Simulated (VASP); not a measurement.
# Zn15Se16 (a cell with a defect) in VASP: single point with PBE

Aim: the single point of Zn15Se16 (a cell with a defect) with PBE.

Everything below comes from runs of VASP 6.6.1. Logs are shortened: lines on timing, memory, paths and dates and some standing lists are left out, and cuts for length are marked.

## 1. The cell of the first run

The cell holds a defect, 31 atoms: a = 9.812 Å, b = 9.812 Å, c = 9.812 Å, α = 109.47°, β = 109.47°, γ = 109.47°.

## 2. Single point, PBE

INCAR reads:

```
SYSTEM = Zn15Se16
PREC = Accurate
ENCUT = 400
EDIFF = 1E-6
ISMEAR = -1
SIGMA = 0.01
LREAL = Auto
LASPH = .True.
NELM = 120
ALGO = Normal
ISIF = 2
LWAVE = .False.
LCHARG = .False.
GGA = PE
NBANDS = 159
NELECT = 278.0
GGA_COMPAT = .False.
```

KPOINTS reads:

```
Automatic mesh
0
Gamma
  1 1 1
  0 0 0
```

POSCAR reads:

```
Zn15Se16
1.0
   -5.6648850000      5.6648850000     -5.6648850000
    5.6648850000      5.6648850000      5.6648850000
    5.6648850000     -5.6648850000     -5.6648850000
Zn Se
15 16
Direct
    0.2387104935      0.4926076041      0.2389859336
    0.0007142688      0.2545874118      0.7629230935
    0.0006785528      0.5008607555      0.5009422761
    0.0007620237      0.7628777633      0.2547191236
    0.2542648243      0.0009463831      0.7629260388
    0.2387401667      0.2390088587      0.4926193463
    0.2543597051      0.7628181598      0.0010182749
    0.5008368191      0.0010462642      0.5010282603
    0.4923655225      0.2390700886      0.2390510448
    0.5007698105      0.5008875394      0.0009037034
    0.5088978231      0.7472841627      0.7473134055
    0.7626715733      0.0009160058      0.2544813229
    0.7626297426      0.2544993573      0.0009688418
    0.7471012857      0.5093491701      0.7474076912
    0.7469818121      0.7472474550      0.5091738418
    0.0007745376      0.0008831572      0.2354613992
    0.0007019117      0.2354091281      0.0009506107
    0.0006996992      0.5026842021      0.7520262871
    0.0006616066      0.7519099470      0.5027259883
    0.2352958046      0.0008988210      0.0010273802
    0.2496524744      0.2499026888      0.7516402407
    0.2499796986      0.4991742425      0.4992275365
    0.2497454642      0.7516772491      0.2500318294
    0.5023677621      0.0009299803      0.7519760207
    0.4990203544      0.2503225759      0.4992933923
    0.4989478153      0.4991816778      0.2501964581
    0.5024287359      0.7519154141      0.0009557345
    0.7517941956      0.0009427450      0.5026317675
    0.7513584928      0.2498699464      0.2499109103
    0.7518323280      0.5026705803      0.0010123652
    0.7660756201      0.7664525477      0.7663661743
```

Potentials or basis: VASP PAW PBE potentials, release 64 (Zn, Se).

On the command line:

```
$ cat potpaw_PBE.64/Zn/POTCAR potpaw_PBE.64/Se/POTCAR > POTCAR
$ mpirun -np 1 vasp_gam > vasp.out
```

OUTCAR:

```text
SYSTEM = Zn15Se16
   PREC = Accurate
   ENCUT = 400
   EDIFF = 1E-6
   ISMEAR = -1
   LREAL = Auto
   LASPH = .True.
   NELM = 120
   ISIF = 2
   GGA = PE
   NELECT = 278.0

 ion  position               nearest neighbor table
   1  0.239  0.493  0.239-  17 2.40  23 2.47  22 2.50  26 2.50
   2  0.001  0.255  0.763-  17 2.40  18 2.47  21 2.50  28 2.50
   3  0.001  0.501  0.501-  22 2.46  29 2.46  19 2.46  18 2.46
   4  0.001  0.763  0.255-  16 2.40  19 2.47  23 2.50  30 2.50
   5  0.254  0.001  0.763-  20 2.40  24 2.47  21 2.50  19 2.50
   6  0.239  0.239  0.493-  16 2.40  21 2.47  22 2.50  25 2.50
   7  0.254  0.763  0.001-  20 2.40  27 2.47  18 2.50  23 2.50
   8  0.501  0.001  0.501-  28 2.46  25 2.46  24 2.46  23 2.46
   9  0.492  0.239  0.239-  20 2.40  29 2.47  26 2.50  25 2.50
  10  0.501  0.501  0.001-  30 2.46  21 2.46  27 2.46  26 2.46
  11  0.509  0.747  0.747-  31 2.40  22 2.47  27 2.50  24 2.50
  12  0.763  0.001  0.254-  16 2.40  28 2.47  29 2.50  27 2.50
  13  0.763  0.254  0.001-  17 2.40  30 2.47  29 2.50  24 2.50
  14  0.747  0.509  0.747-  31 2.41  25 2.47  30 2.50  18 2.50
  15  0.747  0.747  0.509-  31 2.40  26 2.47  19 2.50  28 2.50
  16  0.001  0.001  0.235-   6 2.40   4 2.40  12 2.40
  17  0.001  0.235  0.001-   1 2.40   2 2.40  13 2.40
  18  0.001  0.503  0.752-   3 2.46   2 2.47   7 2.50  14 2.50
  19  0.001  0.752  0.503-   3 2.46   4 2.47  15 2.50   5 2.50
  20  0.235  0.001  0.001-   9 2.40   5 2.40   7 2.40
  21  0.250  0.250  0.752-  10 2.46   6 2.47   5 2.50   2 2.50
  22  0.250  0.499  0.499-   3 2.46  11 2.47   6 2.50   1 2.50
  23  0.250  0.752  0.250-   8 2.46   1 2.47   7 2.50   4 2.50
  24  0.502  0.001  0.752-   8 2.46   5 2.47  11 2.50  13 2.50
  25  0.499  0.250  0.499-   8 2.46  14 2.47   9 2.50   6 2.50
  26  0.499  0.499  0.250-  10 2.46  15 2.47   9 2.50   1 2.50
  27  0.502  0.752  0.001-  10 2.46   7 2.47  11 2.50  12 2.50
  28  0.752  0.001  0.503-   8 2.46  12 2.47  15 2.50   2 2.50
  29  0.751  0.250  0.250-   3 2.46   9 2.47  13 2.50  12 2.50
  30  0.752  0.503  0.001-  10 2.46  13 2.47  14 2.50   4 2.50
  31  0.766  0.766  0.766-  15 2.40  11 2.40  14 2.41

  LATTYP: Found a body centered cubic cell.
 ALAT       =    11.3297700000

  Lattice vectors:

 A1 = (  -5.6648850000,   5.6648850000,  -5.6648850000)
 A2 = (   5.6648850000,   5.6648850000,   5.6648850000)
 A3 = (   5.6648850000,  -5.6648850000,  -5.6648850000)

Analysis of symmetry for initial positions (statically):
=====================================================================
 Subroutine PRICEL returns:
 Original cell was already a primitive cell.

 Routine SETGRP: Setting up the symmetry group for a
 body centered cubic supercell.

 Subroutine GETGRP returns: Found  1 space group operations
 (whereof  1 operations were pure point group operations)
 out of a pool of 48 trial point group operations.

The static configuration has the point symmetry C_1 .

Analysis of symmetry for dynamics (positions and initial velocities):
=====================================================================
 Subroutine PRICEL returns:
 Original cell was already a primitive cell.

 Routine SETGRP: Setting up the symmetry group for a
 body centered cubic supercell.

 Subroutine GETGRP returns: Found  1 space group operations
 (whereof  1 operations were pure point group operations)
 out of a pool of 48 trial point group operations.

The dynamic configuration has the point symmetry C_1 .

 Subroutine INISYM returns: Found  1 space group operations
 (whereof  1 operations are pure point group operations),
 and found     1 'primitive' translations

----------------------------------------------------------------------------------------

                                     Primitive cell

  volume of cell :     727.1655

  direct lattice vectors                    reciprocal lattice vectors
    -5.664885000  5.664885000 -5.664885000     0.000000000  0.088263045 -0.088263045
     5.664885000  5.664885000  5.664885000     0.088263045  0.088263045  0.000000000
     5.664885000 -5.664885000 -5.664885000     0.088263045  0.000000000 -0.088263045

  length of vectors
     9.811868639  9.811868639  9.811868639     0.124822795  0.124822795  0.124822795

  position of ions in fractional coordinates (direct lattice)
     0.238710494  0.492607604  0.238985934
     0.000714269  0.254587412  0.762923093
     0.000678553  0.500860755  0.500942276
     0.000762024  0.762877763  0.254719124
     0.254264824  0.000946383  0.762926039
     0.238740167  0.239008859  0.492619346
[... 23 lines left out ...]
     0.751832328  0.502670580  0.001012365
     0.766075620  0.766452548  0.766366174

  ion indices of the primitive-cell ions
   primitive index   ion index
                 1           1
                 2           2
                 3           3
                 4           4
                 5           5
                 6           6
[... 23 lines left out ...]
                30          30
                31          31

----------------------------------------------------------------------------------------

 KPOINTS: Automatic mesh

Automatic generation of k-mesh.
 Grid dimensions read from file:
 generate k-points for:    1    1    1

 Generating k-lattice:

  Cartesian coordinates                     Fractional coordinates (reciprocal lattice)
     0.000000000  0.088263045 -0.088263045     1.000000000  0.000000000  0.000000000
     0.088263045  0.088263045  0.000000000     0.000000000  1.000000000  0.000000000
     0.088263045  0.000000000 -0.088263045     0.000000000  0.000000000  1.000000000

  Length of vectors
     0.124822795  0.124822795  0.124822795

  Shift w.r.t. Gamma in fractional coordinates (k-lattice)
     0.000000000  0.000000000  0.000000000

 Subroutine IBZKPT returns following result:
 ===========================================

 Found      1 irreducible k-points:

 Following reciprocal coordinates:
            Coordinates               Weight
  0.000000  0.000000  0.000000      1.000000
   k-points           NKPTS =      1   k-points in BZ     NKDIM =      1   number of bands    NBANDS=    159
   number of dos      NEDOS =    301   number of ions     NIONS =     31
   total plane-waves  NPLWV = 262144
   dimension x,y,z NGX =    64 NGY =   64 NGZ =   64
   dimension x,y,z NGXF=   128 NGYF=  128 NGZF=  128
   ions per type =              15  16
   NGX,Y,Z   is equivalent  to a cutoff of  10.84, 10.84, 10.84 a.u.
   NGXF,Y,Z  is equivalent  to a cutoff of  21.69, 21.69, 21.69 a.u.
 SYSTEM =  Zn15Se16
   PREC   = accura    normal or accurate (medium, high low for compatibility)
   ISTART =      0    job   : 0-new  1-cont  2-samecut
   ICHARG =      2    charge: 1-file 2-atom 10-const
   ISPIN  =      1    spin polarized calculation?
   LNONCOLLINEAR =      F non collinear calculations
   LSORBIT =      F    spin-orbit coupling
   LASPH  =      T    aspherical Exc in radial PAW
   ENCUT  =  400.0 eV  29.40 Ry    5.42 a.u.  16.00 16.00 16.00*2*pi/ulx,y,z
   NELM   =    120;   NELMIN=  2; NELMDL= -5     # of ELM steps
   EDIFF  = 0.1E-05   stopping-criterion for ELM
   LREAL  =      T    real-space projection
   EDIFFG = 0.1E-04   stopping-criterion for IOM
   NSW    =      0    number of steps for IOM
   IBRION =     -1    ionic relax: 0-MD 1-quasi-New 2-CG
   NFREE  =      0    steps in history (QN), initial steepest desc. (CG)
   ISIF   =      2    stress and relaxation
   ISYM   =      2    0-nonsym 1-usesym 2-fastsym
   POTIM  = 0.5000    time-step for ionic-motion
   TEBEG  =    0.0;   TEEND  =   0.0 temperature during run
   PSTRESS=    0.0 pullay stress
   NELECT =     278.0000    total number of electrons
   NUPDOWN=      -1.0000    fix difference up-down
   EMIN   =  10.00;   EMAX   =-10.00  energy-range for DOS
   EFERMI =   0.00;   METHOD = LEGACY
   ISMEAR =    -1;   SIGMA  =   0.01  broadening in eV -4-tet -1-fermi 0-gaus
   EFERMI_NEDOS =   21; number of points for ismear=-14 and -15
   IALGO  =     38    algorithm
   IMIX   =      4    mixing-type and parameters
     AMIX     =   0.40;   BMIX     =  1.00
     AMIX_MAG =   1.60;   BMIX_MAG =  1.00
  volume/ion in A,a.u.               =      23.46       158.30
  Fermi-wavevector in a.u.,A,eV,Ry     =   1.188170  2.245316 19.208004  1.411749
  Thomas-Fermi vector in A             =   2.324306
   LORBIT       =      0    0 simple, 1 ext, 2 COOP (PROOUT), +10 PAW based schemes
   GGA     = PE    functional components
   LHFCALC =     F    Hartree Fock is set to
   AEXX    =    0.0000 exact exchange contribution
   IVDW    =     0    specifies the selected vdW correction
   LEPSILON=     F    determine dielectric tensor
   LRPA    =     F    only Hartree local field effects (RPA)
 non-spin polarized calculation
  energy-cutoff  :      400.00
  volume of cell :      727.17
 maximum number of plane-waves:      6558
 NGX is ok and might be reduce to    64
   NGX = 31   NGY = 31   NGZ = 31

 number of electron     277.9999934 magnetization

 Free energy of the ion-electron system (eV)
  ---------------------------------------------------
  ext. energy  EPLUGINS =         0.00000000
  ---------------------------------------------------
  free energy    TOTEN  =       -87.32483043 eV

  energy without entropy =      -87.32483043  energy(sigma->0) =      -87.32483043

 E-fermi :   1.9574     XC(G=0):  -9.2387

 val. band max:        1.6718781366   @ k =   0.0000   0.0000   0.0000
 cond. band min:       2.9254199536   @ k =   0.0000   0.0000   0.0000
 fundamental gap:      1.2535418170
 Fermi energy:         1.9573953473

 k-point     1 :       0.0000    0.0000    0.0000
  band No.  band energies     occupation
      1     -11.6736      2.00000
      2     -10.9928      2.00000
      3     -10.9921      2.00000
      4     -10.9810      2.00000
      5     -10.9808      2.00000
      6     -10.9803      2.00000
[... 143 lines left out ...]
    150       5.5565      0.00000
    151       5.5569      0.00000
 [bands above 151 left out]

------------------------ aborting loop because EDIFF is reached ----------------------------------------

  FORCE on cell =-STRESS in cart. coord.  units (eV):
  Direction    XX          YY          ZZ          XY          YZ          ZX
  --------------------------------------------------------------------------------------
  -------------------------------------------------------------------------------------
  Total       22.5338402     22.5402332     22.5464743      0.0122762      0.0004849     -0.0080586
  in kB       49.6492289     49.6633146     49.6770657      0.0270484      0.0010684     -0.0177558
  external PRESSURE =      49.6632031 kB  Pullay stress =       0.0000000 kB

 VOLUME and BASIS-vectors are now :
 -----------------------------------------------------------------------------
  energy-cutoff  :      400.00
  volume of cell :      727.17
      direct lattice vectors                 reciprocal lattice vectors
    -5.664885000  5.664885000 -5.664885000     0.000000000  0.088263045 -0.088263045
     5.664885000  5.664885000  5.664885000     0.088263045  0.088263045  0.000000000
     5.664885000 -5.664885000 -5.664885000     0.088263045  0.000000000 -0.088263045

 POSITION                                       TOTAL-FORCE (eV/Angst)
 -----------------------------------------------------------------------------------
      2.79213      2.78901      0.08447         0.000849      0.001909     -0.003021
      5.76003     -2.87562     -2.88371        -0.002350      0.001690      0.003135
      5.67126      0.00338     -0.00431        -0.002889     -0.002401      0.002352
      5.76025      2.88298      2.87434        -0.002401     -0.001249     -0.001400
      2.88687     -2.87615     -5.75691        -0.003181      0.002641      0.001029
      2.79215     -0.08424     -2.78911        -0.000021      0.000937     -0.003694
[... 23 lines left out ...]
     -1.40574      7.10088     -1.41721        -0.002744      0.003776     -0.001844
      4.34351      4.34022     -4.33924         0.025645      0.017607     -0.018012
 -----------------------------------------------------------------------------------
    total drift:                                0.022522      0.009991     -0.010606

  FREE ENERGIE OF THE ION-ELECTRON SYSTEM (eV)
  ---------------------------------------------------
  free  energy   TOTEN  =       -87.3248304284 eV

  energy  without entropy=      -87.3248304284  energy(sigma->0) =      -87.32483043
```

Run time: 3.1 min. Hardware: 1 thread of Intel Xeon 8481C, shared host; peak memory 0.53 GiB.

What came out:

```yaml
Free_energy: -87.3248 eV
Largest_force: 0.036 eV/Å
```

Forces on the atoms (eV/Å):
```
Zn   0.001  0.002 -0.003
Zn  -0.002  0.002  0.003
Zn  -0.003 -0.002  0.002
Zn  -0.002 -0.001 -0.001
Zn  -0.003  0.003  0.001
Zn   0.000  0.001 -0.004
Zn  -0.002 -0.001 -0.002
Zn  -0.005 -0.004  0.003
Zn   0.001  0.001 -0.004
Zn  -0.003 -0.003  0.003
Zn   0.002  0.000  0.002
Zn   0.002 -0.003  0.000
Zn   0.001 -0.001  0.003
Zn  -0.002 -0.001 -0.001
Zn  -0.001  0.003  0.001
Se  -0.008  0.014  0.011
Se  -0.007 -0.011 -0.016
Se   0.002 -0.001  0.000
Se   0.003  0.002  0.002
Se   0.019 -0.014  0.011
Se   0.002 -0.004  0.001
Se  -0.015  0.002  0.002
Se   0.001 -0.001  0.006
Se   0.001 -0.001 -0.005
Se   0.002  0.000  0.007
Se   0.002 -0.008  0.001
Se  -0.001  0.005  0.001
Se  -0.003  0.000 -0.003
Se  -0.004  0.000 -0.002
Se  -0.003  0.004 -0.002
Se   0.026  0.018 -0.018
```

Caveat: the k points lie up to 0.78 Å⁻¹ apart; the cell carries a net charge on a neutralising background, which shifts energy and pressure; the cell is charged against a uniform background, so pressure and absolute levels hang on convention.
